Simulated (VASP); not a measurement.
Here is a VASP 6.6.1 calculation.

The input INCAR:

```
SYSTEM = BaBr
PREC = Accurate
ENCUT = 500
EDIFF = 1E-7
ISMEAR = 0
SIGMA = 0.1
LREAL = .False.
LASPH = .True.
NELM = 120
ALGO = Normal
ISIF = 3
LWAVE = .False.
LCHARG = .False.
GGA = PE
IBRION = 2
NSW = 90
EDIFFG = -0.04
GGA_COMPAT = .False.
NELMIN = 4
```

KPOINTS

```
Automatic mesh
0
Gamma
  4 4 4
  0 0 0
```

File POSCAR:

```
BaBr
1.0
    0.0000000000      3.5528996900      3.5528996900
    3.5528996900      0.0000000000      3.5528996900
    3.5528996900      3.5528996900      0.0000000000
Ba Br
1 1
Direct
    0.7500000000      0.7500000000      0.7500000000
    0.0000000000      0.0000000000      0.0000000000
```

Potentials or basis: VASP PAW PBE potentials, release 64 (Ba_sv, Br).

Run with:

```sh
$ cat potpaw_PBE.64/Ba_sv/POTCAR potpaw_PBE.64/Br/POTCAR > POTCAR
$ mpirun -np 1 vasp_std > vasp.out
```

Task: Estimate the relaxed cell.

Result: a = 5.373 Å, b = 5.373 Å, c = 5.373 Å, α = 60.00°, β = 60.00°, γ = 60.00°.

Task: What does it give for the relaxed volume?

Result: 54.85 Å³/atom.

Task: Predict the band gap on the k mesh.

Result: Zero (an odd number of electrons rules out a gap without spin polarisation).

Final structure:
```
Ba Br
1.0
     0.00000    3.79938    3.79938
     3.79938    0.00000    3.79938
     3.79938    3.79938    0.00000
Ba Br
1 1
Direct
  0.75000 0.75000 0.75000
  0.00000 0.00000 0.00000
```

Caveat: the k points lie up to 0.36 Å⁻¹ apart in the final cell, too coarse for converged energies and pressures of a metal; the volume moved by over 15 % at a fixed basis, so the end points are rough; spin-orbit coupling is left out, which moves the levels of the heavy elements; an odd number of electrons without spin polarisation forces a metal; a magnetic or distorted state may lie lower.

Time and hardware: the PBE cell relaxation behind this (2 atoms in its input) needed 40 s on one MPI rank of Intel Xeon 8481C. The host was shared with other jobs.
